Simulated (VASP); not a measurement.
CuH2, 3 atoms in the cell. The structure is tetragonal, space group P4/mmm (No. 123). Conventional cell: a = 3.187 Å, b = 3.187 Å, c = 2.825 Å, α = 90.00°, β = 90.00°, γ = 90.00°. Cu (site symmetry 4/mmm) has 4 H at 1.59 Å within 2.1 Å. H (site symmetry mmm) has 2 Cu at 1.59 Å within 2.1 Å. The cell was generated, and may not be a known phase.

| Property | Result |
| --- | --- |
| Program | VASP 6.6.1 |
| Task | relaxation of cell and atoms |
| Functional | PBE |
| Potentials or basis | VASP PAW PBE potentials, release 64 (Cu, H) |
| Cutoff | 600 eV |
| k mesh | 14 × 14 × 16 |
| Occupations | gaussian, width 0.1 eV |
| Spin | no spin polarisation |
| Dipole correction | no |
| Further INCAR settings | ALGO = Normal; EDIFF = 1e-07; IBRION = 2; EDIFFG = -0.01; NSW = 100; ISIF = 3 |

Potentials or basis: VASP PAW PBE potentials, release 64 (Cu, H).

Command:

```sh
$ cat potpaw_PBE.64/Cu/POTCAR potpaw_PBE.64/H/POTCAR > POTCAR
$ mpirun -np 1 vasp_std > vasp.out
```

Hardware: 1 thread of Intel(R) Xeon(R) 6975P-C (Granite Rapids), on a shared host.

Question: Estimate the wall time of this run.

Answer: Run time: 110 s on 1 thread of Intel(R) Xeon(R) 6975P-C (Granite Rapids), on a shared host, peak memory 0.26 GiB. Counts: scf iterations 45, k points 324, ion steps 6.
